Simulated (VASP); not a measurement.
Wanted: the native input for a VASP 6.6.1 run.

- Task: relaxation of cell and atoms
- Functional: PBE
- Potentials or basis: VASP PAW PBE potentials, release 64 (Al, In_d, P, As)
- Cutoff: 500 eV
- k mesh: 6 × 6 × 2
- Occupations: gaussian, width 0.1 eV
- Spin: no spin polarisation
- Dipole correction: no
- Further INCAR settings: ALGO = Normal; EDIFF = 1e-07; IBRION = 2; EDIFFG = -0.04; NSW = 90; ISIF = 3

The structure of AlInAsP3 lies in POSCAR:

```
AlInAsP3
1.0
    3.6703160405      0.0000000000      0.0000000000
    0.0000000000      3.6703160405      0.0000000000
    0.0000000000      0.0000000000      8.6125177930
Al In P As
1 1 3 1
Direct
    0.0000000000      0.0000000000      0.7454752641
    0.5000000000      0.5000000000      0.6143999880
    0.0000000000      0.0000000000      0.0265741597
    0.5000000000      0.5000000000      0.0248601058
    0.5000000000      0.5000000000      0.2946099279
    0.0000000000      0.0000000000      0.3230993445
```

The cell was generated, and may not be a known phase.

One way to write it, as run:

INCAR

```
SYSTEM = AlInAsP3
  PREC = Accurate
  ENCUT = 500
  EDIFF = 1E-7
  ISMEAR = 0
  SIGMA = 0.1
  LREAL = .False.
  LASPH = .True.
  NELM = 120
  ALGO = Normal
  ISIF = 3
  LWAVE = .False.
  LCHARG = .False.
  GGA = PE
  IBRION = 2
  NSW = 90
  EDIFFG = -0.04
  GGA_COMPAT = .False.
  NELMIN = 4
```

KPOINTS

```
Automatic mesh
0
Gamma
  6 6 2
  0 0 0
```

Potentials or basis: VASP PAW PBE potentials, release 64 (Al, In_d, P, As).

Run with:

```bash
$ cat potpaw_PBE.64/Al/POTCAR potpaw_PBE.64/In_d/POTCAR potpaw_PBE.64/P/POTCAR potpaw_PBE.64/As/POTCAR > POTCAR
$ mpirun -np 1 vasp_std > vasp.out
```

Results of the run:

```json
{
  "Relaxed volume": "20.16 Å³/atom",
  "Relaxed cell": "a = 3.395 Å, b = 3.395 Å, c = 10.496 Å, α = 90.00°, β = 90.00°, γ = 90.00°",
  "Space group after relaxing (to 0.1 Å)": "P4mm (No. 99)",
  "Energy gained by relaxing": "61.1 meV/atom",
  "Ionic steps": "31",
  "Pressure after relaxing": "0.0 GPa",
  "Largest force after relaxing": "0.033 eV/Å",
  "Band gap on the k mesh": "zero (bands 18 and 19 overlap by 2.45 eV)"
}
```

Caveat: the k points lie up to 0.31 Å⁻¹ apart in the final cell, too coarse for converged energies and pressures of a metal; a cell axis changed by over 15 % at a fixed basis, so the end point is rough; spin-orbit coupling is left out, which moves the levels of the heavy elements.

It took 13 min on 1 thread of AMD EPYC 7R13 Processor (Zen 3), with other jobs on the host, peak memory 0.22 GiB.
